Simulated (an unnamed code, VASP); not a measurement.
## Two plane-wave programs on Ge4P

```
Ge P
1.0
    -2.92252    2.92252    2.92252
     2.92252   -2.92252    2.92252
     2.92252    2.92252   -2.92252
Ge P
4 1
Direct
  0.46231 0.46231 0.46231
  0.00000 0.00000 0.53769
  0.00000 0.53769 0.00000
  0.53769 0.00000 0.00000
  0.00000 0.00000 0.00000
```

Alike in both runs: task single point; functional PBE; k mesh 4 × 4 × 4; occupations gaussian, width 0.1 eV; no spin polarisation.

```csv
,VASP,unnamed code
version,VASP 6.6.1,unnamed code
potentials or method,"VASP PAW PBE potentials, release 64 (Ge_d, P)","scalar-relativistic, plane waves, PAW"
plane-wave cutoff (eV),520,420
valence electrons in the cell,61,61
```

```tsv
	VASP	unnamed code	unnamed code less VASP
gap on the k mesh at the Fermi level (eV)	none	none	-
pressure (GPa)	7.2	7.2	+0.05
rms of the force components (eV/Å)	0.177	0.182	+0.0041
```

Atom by atom the forces differ by 0.004 eV/Å (rms over components). A gap of «none» marks a metal or a gap that the smearing closes.

The k mesh is coarse, so the values compare programs but aren't converged.

How long it took:

- unnamed code: 4 s of wall time on 1 thread of an AMD EPYC (Zen 3), started by `dft run input.yaml --threads 1 --pin off --max-ram 2560MiB --backend cpu --events-out ev --progress --plain --runs-dir out`.

Each run was timed once on a shared host, so it is rough. A run may also have computed things that aren't shown. The unnamed code was a development build.
